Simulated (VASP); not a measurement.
# HgTe (F-43m) in VASP: a series of runs

The runs below take HgTe through single point, with PBEsol, RPBE, revPBE, BLYP.

Everything below comes from runs of VASP 6.6.1. Logs are shortened: lines on timing, memory, paths and dates and some standing lists are left out, and cuts for length are marked.

## 1. The cell of the first run

Symmetry: F-43m, No. 216, cubic system. The conventional cell has a = 6.429 Å, b = 6.429 Å, c = 6.429 Å, α = 90.00°, β = 90.00°, γ = 90.00°. Hg (site symmetry -43m) has 4 Te at 2.78 Å within 3.7 Å. Te (site symmetry -43m) has 4 Hg at 2.78 Å within 3.7 Å.

## 2. Single point, PBEsol

INCAR reads:

```
ALGO = Normal
EDIFF = 1E-6
ENCUT = 520
GGA = PS
ISIF = 2
ISMEAR = -1
LASPH = True
LCHARG = False
LREAL = False
LWAVE = False
NBANDS = 16
NELM = 80
PREC = Accurate
SIGMA = 0.05
```

KPOINTS reads:

```
k-points
0
Gamma
  4 4 4
```

POSCAR reads:

```
HgTe
1.0
    0.0000000000      3.2145000000      3.2145000000
    3.2145000000      0.0000000000      3.2145000000
    3.2145000000      3.2145000000      0.0000000000
Hg Te
1 1
Direct
    0.0000000000      0.0000000000      0.0000000000
    0.7500000000      0.7500000000      0.7500000000
```

Potentials or basis: VASP PAW PBE potentials, release 64 (Hg, Te).

The run is started by

```
$ cat potpaw_PBE.64/Hg/POTCAR potpaw_PBE.64/Te/POTCAR > POTCAR
$ mpirun -np 1 vasp_std > vasp.out
```

OUTCAR:

```text
EDIFF = 1E-6
   ENCUT = 520
   GGA = PS
   ISIF = 2
   ISMEAR = -1
   LASPH = True
   LREAL = False
   NELM = 80
   PREC = Accurate

 ion  position               nearest neighbor table
   1  0.000  0.000  0.000-   2 2.78   2 2.78   2 2.78   2 2.78
   2  0.750  0.750  0.750-   1 2.78   1 2.78   1 2.78   1 2.78

  LATTYP: Found a face centered cubic cell.
 ALAT       =     6.4290000000

  Lattice vectors:

 A1 = (   0.0000000000,   3.2145000000,   3.2145000000)
 A2 = (   3.2145000000,   0.0000000000,   3.2145000000)
 A3 = (   3.2145000000,   3.2145000000,   0.0000000000)

Analysis of symmetry for initial positions (statically):
=====================================================================
 Subroutine PRICEL returns:
 Original cell was already a primitive cell.

 Routine SETGRP: Setting up the symmetry group for a
 face centered cubic supercell.

 Subroutine GETGRP returns: Found 24 space group operations
 (whereof 24 operations were pure point group operations)
 out of a pool of 48 trial point group operations.

The static configuration has the point symmetry T_d .

Analysis of symmetry for dynamics (positions and initial velocities):
=====================================================================
 Subroutine PRICEL returns:
 Original cell was already a primitive cell.

 Routine SETGRP: Setting up the symmetry group for a
 face centered cubic supercell.

 Subroutine GETGRP returns: Found 24 space group operations
 (whereof 24 operations were pure point group operations)
 out of a pool of 48 trial point group operations.

The dynamic configuration has the point symmetry T_d .

 Subroutine INISYM returns: Found 24 space group operations
 (whereof 24 operations are pure point group operations),
 and found     1 'primitive' translations

----------------------------------------------------------------------------------------

                                     Primitive cell

  volume of cell :      66.4309

  direct lattice vectors                    reciprocal lattice vectors
     0.000000000  3.214500000  3.214500000    -0.155545186  0.155545186  0.155545186
     3.214500000  0.000000000  3.214500000     0.155545186 -0.155545186  0.155545186
     3.214500000  3.214500000  0.000000000     0.155545186  0.155545186 -0.155545186

  length of vectors
     4.545989496  4.545989496  4.545989496     0.269412165  0.269412165  0.269412165

  position of ions in fractional coordinates (direct lattice)
     0.000000000  0.000000000  0.000000000
[... 60 lines left out ...]
   NELM   =     80;   NELMIN=  2; NELMDL= -5     # of ELM steps
   EDIFF  = 0.1E-05   stopping-criterion for ELM
   LREAL  =      F    real-space projection
   EDIFFG = 0.1E-04   stopping-criterion for IOM
   NSW    =      0    number of steps for IOM
   IBRION =     -1    ionic relax: 0-MD 1-quasi-New 2-CG
   NFREE  =      0    steps in history (QN), initial steepest desc. (CG)
   ISIF   =      2    stress and relaxation
   ISYM   =      2    0-nonsym 1-usesym 2-fastsym
   POTIM  = 0.5000    time-step for ionic-motion
   TEBEG  =    0.0;   TEEND  =   0.0 temperature during run
   PSTRESS=    0.0 pullay stress
   NELECT =      18.0000    total number of electrons
   NUPDOWN=      -1.0000    fix difference up-down
   EMIN   =  10.00;   EMAX   =-10.00  energy-range for DOS
   EFERMI =   0.00;   METHOD = LEGACY
   ISMEAR =    -1;   SIGMA  =   0.05  broadening in eV -4-tet -1-fermi 0-gaus
   EFERMI_NEDOS =   21; number of points for ismear=-14 and -15
   IALGO  =     38    algorithm
   IMIX   =      4    mixing-type and parameters
     AMIX     =   0.40;   BMIX     =  1.00
     AMIX_MAG =   1.60;   BMIX_MAG =  1.00
  volume/ion in A,a.u.               =      33.22       224.15
  Fermi-wavevector in a.u.,A,eV,Ry     =   1.059357  2.001894 15.268958  1.122237
  Thomas-Fermi vector in A             =   2.194699
   LORBIT       =      0    0 simple, 1 ext, 2 COOP (PROOUT), +10 PAW based schemes
   GGA     = PS    functional components
   LHFCALC =     F    Hartree Fock is set to
   AEXX    =    0.0000 exact exchange contribution
   IVDW    =     0    specifies the selected vdW correction
   LEPSILON=     F    determine dielectric tensor
   LRPA    =     F    only Hartree local field effects (RPA)
 non-spin polarized calculation
  energy-cutoff  :      520.00
  volume of cell :       66.43
 maximum number of plane-waves:      1812
 NGX is ok and might be reduce to    36

 number of electron      18.0000000 magnetization

 Free energy of the ion-electron system (eV)
  ---------------------------------------------------
  ext. energy  EPLUGINS =         0.00000000
  ---------------------------------------------------
  free energy    TOTEN  =        -4.26241450 eV

  energy without entropy =       -4.25942846  energy(sigma->0) =       -4.26092148

 E-fermi :   3.1922     XC(G=0):  -8.9960

 val. band max:        3.1575808371   @ k =   0.0000   0.0000   0.0000
 cond. band min:       3.7803840910   @ k =   0.5000   0.0000   0.0000
 fundamental gap:      0.6228032539
 Fermi energy:         3.1922422523

 k-point     1 :       0.0000    0.0000    0.0000
  band No.  band energies     occupation
      1      -8.9811      2.00000
      2      -4.3122      2.00000
      3      -4.3122      2.00000
      4      -4.3122      2.00000
      5      -3.7613      2.00000
      6      -3.7613      2.00000
[... 129 lines left out ...]
      3      -4.0313      2.00000
      4      -3.8157      2.00000
      5      -3.8072      2.00000
      6      -3.1101      2.00000
[... 8 lines left out ...]
     15      14.2244      0.00000
     16      14.2832      0.00000

------------------------ aborting loop because EDIFF is reached ----------------------------------------

  FORCE on cell =-STRESS in cart. coord.  units (eV):
  Direction    XX          YY          ZZ          XY          YZ          ZX
  --------------------------------------------------------------------------------------
  -------------------------------------------------------------------------------------
  Total        0.9745292      0.9745292      0.9745292     -0.0000000      0.0000000     -0.0000000
  in kB       23.5036420     23.5036420     23.5036420     -0.0000000      0.0000000     -0.0000000
  external PRESSURE =      23.5036420 kB  Pullay stress =       0.0000000 kB

 VOLUME and BASIS-vectors are now :
 -----------------------------------------------------------------------------
  energy-cutoff  :      520.00
  volume of cell :       66.43
      direct lattice vectors                 reciprocal lattice vectors
     0.000000000  3.214500000  3.214500000    -0.155545186  0.155545186  0.155545186
     3.214500000  0.000000000  3.214500000     0.155545186 -0.155545186  0.155545186
     3.214500000  3.214500000  0.000000000     0.155545186  0.155545186 -0.155545186

 POSITION                                       TOTAL-FORCE (eV/Angst)
 -----------------------------------------------------------------------------------
      0.00000      0.00000      0.00000         0.000000      0.000000     -0.000000
      4.82175      4.82175      4.82175        -0.000000     -0.000000      0.000000
 -----------------------------------------------------------------------------------
    total drift:                                0.000000      0.000000      0.000000

  FREE ENERGIE OF THE ION-ELECTRON SYSTEM (eV)
  ---------------------------------------------------
  free  energy   TOTEN  =        -4.2624145016 eV

  energy  without entropy=       -4.2594284553  energy(sigma->0) =       -4.26092148
```

stdout:

```text
POSCAR found type information on POSCAR HgTe
 POSCAR found :  2 types and       2 ions
 scaLAPACK will be used
 -----------------------------------------------------------------------------
|                                                                             |
|                                                                             |
|     You enforced a specific xc type in the INCAR file but a different       |
|     I HOPE YOU KNOW WHAT YOU ARE DOING!                                     |
|                                                                             |
 -----------------------------------------------------------------------------

 LDA part: xc-table for (Slater+PW92), standard interpolation
 POSCAR, INCAR and KPOINTS ok, starting setup
 FFT: planning ... GRIDC
 FFT: planning ... GRID_SOFT
 FFT: planning ... GRID
 WAVECAR not read
 entering main loop
```

Run time: 12 s. Hardware: 1 thread of Intel Xeon Platinum 8259CL at 2.50GHz (Skylake/Cascade Lake), shared host; peak memory 0.2 GiB.

Results:

```
Free energy            : -4.2624 eV
Pressure               : 2.4 GPa
Band gap on the k mesh : zero (filled and empty bands touch)
```

Levels at points of the mesh, in eV from the Fermi level:
| k point | band 6 | band 7 | band 8 | band 9 | band 10 | band 11 | band 12 | band 13 |
| --- | --- | --- | --- | --- | --- | --- | --- | --- |
| (0.00, 0.00, 0.00) | -6.95 | -0.81 | -0.03 | -0.03 | -0.03 | 4.09 | 4.09 | 4.09 |
| (0.50, 0.00, 0.00) | -6.64 | -5.70 | -1.07 | -1.07 | 0.59 | 4.91 | 4.91 | 6.67 |
| (0.50, 0.50, 0.00) | -6.48 | -5.61 | -2.41 | -2.41 | 1.79 | 2.28 | 8.14 | 8.84 |

Caveat: the k points lie up to 0.42 Å⁻¹ apart; semilocal functionals underestimate gaps, and a narrow one can read as zero; the PAW data sets were made with another functional, which shifts forces and pressure a little; spin-orbit coupling is left out, which moves the levels of the heavy elements.

## 3. Single point, RPBE

INCAR reads:

```
SYSTEM = HgTe
ALGO     = Normal         ! electronic algorithm
EDIFF    = 1E-6           ! SCF threshold, eV
ENCUT    = 520            ! plane-wave cutoff, eV
GGA      = RP             ! functional
ISIF     = 2              ! what is computed and relaxed
ISMEAR   = -1             ! smearing method
LASPH    = .TRUE.         ! aspherical terms in the spheres
LCHARG   = .FALSE.        ! write CHGCAR
LREAL    = .FALSE.        ! projectors in reciprocal space
LWAVE    = .FALSE.        ! write WAVECAR
NBANDS   = 16             ! bands
NELM     = 80             ! most SCF steps
PREC     = Accurate       ! precision mode
SIGMA    = 0.05           ! smearing width, eV
```

KPOINTS reads:

```
k-points
0
G
  4 4 4
  0 0 0
```

POSCAR is that of step 2.

Potentials or basis: VASP PAW PBE potentials, release 64 (Hg, Te).

The run is started by

```
$ cat potpaw_PBE.64/Hg/POTCAR potpaw_PBE.64/Te/POTCAR > POTCAR
$ mpirun -np 1 vasp_std > vasp.out
```

It took 12 s on 1 thread of Intel Xeon Platinum 8259CL at 2.50GHz (Skylake/Cascade Lake), shared host; peak memory 0.2 GiB.

The run converged. Its results:

* Free energy: -2.6966 eV
* Pressure: 6.8 GPa
* Band gap on the k mesh: zero (filled and empty bands touch)

Levels at points of the mesh, in eV from the Fermi level:
```
           k point  band 7  band 8  band 9  band 10  band 11  band 12
(0.00, 0.00, 0.00)   -0.63   -0.03   -0.03    -0.03     4.19     4.19
(0.50, 0.00, 0.00)   -5.60   -1.05   -1.05     0.75     5.03     5.03
(0.50, 0.50, 0.00)   -5.55   -2.36   -2.36     1.93     2.56     8.45
```

Caveat: the k points lie up to 0.42 Å⁻¹ apart; semilocal functionals underestimate gaps, and a narrow one can read as zero; the PAW data sets were made with another functional, which shifts forces and pressure a little; spin-orbit coupling is left out, which moves the levels of the heavy elements.

## 4. Single point, revPBE

INCAR reads:

```
SYSTEM = HgTe
PREC = Accurate
ENCUT = 520
EDIFF = 1E-6
ISMEAR = -1
SIGMA = 0.05
LREAL = .False.
LASPH = .True.
NELM = 100
ALGO = Normal
ISIF = 2
LWAVE = .False.
LCHARG = .False.
GGA = RE
NBANDS = 16
```

KPOINTS reads:

```
regular mesh
0
Gamma
  4 4 4
  0 0 0
```

POSCAR is that of step 3.

Potentials or basis: VASP PAW PBE potentials, release 64 (Hg, Te).

The run is started by

```
$ cat potpaw_PBE.64/Hg/POTCAR potpaw_PBE.64/Te/POTCAR > POTCAR
$ mpirun -np 1 vasp_std > vasp.out
```

OUTCAR:

```text
SYSTEM = HgTe
   PREC = Accurate
   ENCUT = 520
   EDIFF = 1E-6
   ISMEAR = -1
   LREAL = .False.
   LASPH = .True.
   NELM = 100
   ISIF = 2
   GGA = RE

 ion  position               nearest neighbor table
   1  0.000  0.000  0.000-   2 2.78   2 2.78   2 2.78   2 2.78
   2  0.750  0.750  0.750-   1 2.78   1 2.78   1 2.78   1 2.78

  LATTYP: Found a face centered cubic cell.
 ALAT       =     6.4290000000

  Lattice vectors:

 A1 = (   0.0000000000,   3.2145000000,   3.2145000000)
 A2 = (   3.2145000000,   0.0000000000,   3.2145000000)
 A3 = (   3.2145000000,   3.2145000000,   0.0000000000)

Analysis of symmetry for initial positions (statically):
=====================================================================
 Subroutine PRICEL returns:
 Original cell was already a primitive cell.

 Routine SETGRP: Setting up the symmetry group for a
 face centered cubic supercell.

 Subroutine GETGRP returns: Found 24 space group operations
 (whereof 24 operations were pure point group operations)
[... 143 lines left out ...]
  free energy    TOTEN  =        -2.78852562 eV

  energy without entropy =       -2.78553985  energy(sigma->0) =       -2.78703274

 E-fermi :   3.4157     XC(G=0):  -8.6395

 val. band max:        3.3810275412   @ k =   0.0000   0.0000   0.0000
 cond. band min:       4.1438670161   @ k =   0.5000   0.0000   0.0000
 fundamental gap:      0.7628394749
 Fermi energy:         3.4156927603

 k-point     1 :       0.0000    0.0000    0.0000
  band No.  band energies     occupation
      1      -8.6907      2.00000
      2      -4.0953      2.00000
      3      -4.0953      2.00000
      4      -4.0953      2.00000
      5      -3.5524      2.00000
      6      -3.5524      2.00000
[... 129 lines left out ...]
      3      -3.8162      2.00000
      4      -3.6036      2.00000
      5      -3.5933      2.00000
      6      -2.8953      2.00000
[... 8 lines left out ...]
     15      14.4939      0.00000
     16      14.5452      0.00000

------------------------ aborting loop because EDIFF is reached ----------------------------------------

  FORCE on cell =-STRESS in cart. coord.  units (eV):
  Direction    XX          YY          ZZ          XY          YZ          ZX
  --------------------------------------------------------------------------------------
  -------------------------------------------------------------------------------------
  Total        2.6245893      2.6245893      2.6245893     -0.0000000     -0.0000000     -0.0000000
  in kB       63.2997005     63.2997005     63.2997005     -0.0000000     -0.0000000     -0.0000000
  external PRESSURE =      63.2997005 kB  Pullay stress =       0.0000000 kB

 VOLUME and BASIS-vectors are now :
 -----------------------------------------------------------------------------
  energy-cutoff  :      520.00
  volume of cell :       66.43
      direct lattice vectors                 reciprocal lattice vectors
     0.000000000  3.214500000  3.214500000    -0.155545186  0.155545186  0.155545186
     3.214500000  0.000000000  3.214500000     0.155545186 -0.155545186  0.155545186
     3.214500000  3.214500000  0.000000000     0.155545186  0.155545186 -0.155545186

 POSITION                                       TOTAL-FORCE (eV/Angst)
 -----------------------------------------------------------------------------------
      0.00000      0.00000      0.00000        -0.000000     -0.000000     -0.000000
      4.82175      4.82175      4.82175         0.000000      0.000000      0.000000
 -----------------------------------------------------------------------------------
    total drift:                                0.000000      0.000000      0.000000

  FREE ENERGIE OF THE ION-ELECTRON SYSTEM (eV)
  ---------------------------------------------------
  free  energy   TOTEN  =        -2.7885256182 eV

  energy  without entropy=       -2.7855398548  energy(sigma->0) =       -2.78703274
```

Run time: 12 s. Hardware: 1 thread of Intel Xeon Platinum 8259CL at 2.50GHz (Skylake/Cascade Lake), shared host; peak memory 0.19 GiB.

Results:

| Quantity | Value |
| --- | --- |
| Free energy | -2.7885 eV |
| Pressure | 6.3 GPa |
| Band gap on the k mesh | zero (filled and empty bands touch) |

Caveat: the k points lie up to 0.42 Å⁻¹ apart; semilocal functionals underestimate gaps, and a narrow one can read as zero; the PAW data sets were made with another functional, which shifts forces and pressure a little; spin-orbit coupling is left out, which moves the levels of the heavy elements.

## 5. Single point, BLYP

INCAR reads:

```
SYSTEM = HgTe
  AGGAC = 1.0
  AGGAX = 1.0
  ALDAC = 0.0
  ALDAX = 1.0
  ALGO = Normal
  EDIFF = 1E-7
  ENCUT = 520
  GGA = B5
  ISIF = 2
  ISMEAR = -1
  LASPH = .TRUE.
  LCHARG = .FALSE.
  LREAL = .FALSE.
  LWAVE = .FALSE.
  NBANDS = 16
  NELM = 80
  PREC = Accurate
  SIGMA = 0.05
```

KPOINTS reads:

```
k-points
0
G
  4 4 4
  0 0 0
```

POSCAR is that of step 4.

The run is started by

```
$ cat potpaw_PBE.64/Hg/POTCAR potpaw_PBE.64/Te/POTCAR > POTCAR
$ mpirun -np 1 vasp_std > vasp.out
```

Run time: 26 s. Hardware: 1 thread of Intel Xeon Platinum 8259CL at 2.50GHz (Skylake/Cascade Lake), shared host; peak memory 0.2 GiB.

It converged, with:

| Quantity | Value |
| --- | --- |
| Free energy | -2.3275 eV |
| Pressure | 8.6 GPa |
| Band gap on the k mesh | zero (filled and empty bands touch) |

Levels at points of the mesh, in eV from the Fermi level:
```csv
k point,band 5,band 6,band 7,band 8,band 9,band 10,band 11,band 12,band 13,band 14
"(0.00, 0.00, 0.00)",-7.00,-7.00,-0.80,-0.03,-0.03,-0.03,4.18,4.18,4.18,6.57
"(0.50, 0.00, 0.00)",-6.97,-6.68,-5.64,-1.05,-1.05,0.65,5.00,5.00,6.89,7.99
"(0.50, 0.50, 0.00)",-6.93,-6.52,-5.59,-2.37,-2.37,1.86,2.47,8.31,8.85,8.85
```

Caveat: the k points lie up to 0.42 Å⁻¹ apart; semilocal functionals underestimate gaps, and a narrow one can read as zero; the PAW data sets were made with another functional, which shifts forces and pressure a little; spin-orbit coupling is left out, which moves the levels of the heavy elements.

## 6. Summary

```tsv
level	gap on the mesh (eV)	pressure (GPa)
PBEsol	none	2.4
RPBE	none	6.8
revPBE	none	6.3
BLYP	none	8.6
```

Alike in all rows: task single point; potentials or basis VASP PAW PBE potentials, release 64 (Hg, Te); no spin polarisation; cell as given; k mesh 4 × 4 × 4; cutoff (eV) 520; smearing fermi-dirac 0.05 eV.

Caveats: all runs use coarse meshes; semilocal functionals underestimate gaps, and a narrow one can read as zero; the PAW data sets were made with another functional, which shifts forces and pressure a little; spin-orbit coupling is left out, which moves the levels of the heavy elements.

Absolute energies hang on the potentials; compare differences alone.

The gap in the log of VASP goes by the Fermi energy; the results here count the filled bands.